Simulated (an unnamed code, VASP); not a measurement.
# P2C3 in VASP and in the unnamed code

```xyz
5
Lattice="2.8793 0.0000 0.0000 -1.4396 2.4935 0.0000 0.0000 0.0000 6.5813" Properties=species:S:1:pos:R:3 pbc="T T T"
P     0.0000    1.6624    1.4254
P     1.4396    0.8312    5.1559
C     0.0000    1.6624    4.4312
C     1.4396    0.8312    2.1501
C     0.0000    0.0000    0.0000
```

Change from the starting cell: species swapped into the Si2Rh3 type (P-3m1, No. 164).

Alike in both runs: functional PBE; k mesh 12 × 12 × 6; occupations gaussian, width 0.1 eV; no spin polarisation.

The unnamed code relaxed the structure, and its values are those at the end. VASP's run is a single point on that final structure, the one shown.

|  | VASP | unnamed code |
| --- | --- | --- |
| version | VASP 6.6.1 | unnamed code |
| potentials or method | VASP PAW PBE potentials, release 64 (P, C) | scalar-relativistic, plane waves, PAW |
| plane-wave cutoff (eV) | 600 | 420 |
| valence electrons in the cell | 22 | 22 |

VASP gave:

- gap on the k mesh at the Fermi level (eV): none
- pressure (GPa): -0.5
- rms of the force components (eV/Å): 0.014

Task: Estimate the unnamed code's values.

Result: gap on the k mesh at the Fermi level (eV): none; pressure (GPa): 0.0; rms of the force components (eV/Å): 0.001.

A gap of «none» marks a metal or a gap that the smearing closes. The functional is the same, so the differences come from potentials, cutoffs and numerics.

How long it took:

|  | VASP | unnamed code |
| --- | --- | --- |
| wall time | not given | 40 s |
| run on | 1 core | 1 thread |
| processor | Intel Xeon 8259CL | Intel Xeon at 2.7 GHz |
| launch command | `mpirun -np 1 vasp_std > vasp.out` | `dft run input.yaml --threads 1 --pin off --max-ram 2560MiB --backend cpu --events-out ev --progress --plain --runs-dir out` |

Each run was timed once on a host shared with other jobs, which can slow it. The unnamed code's time covers its whole relaxation, of 6 steps. The unnamed code was a development build. These times show the scale of the cost.
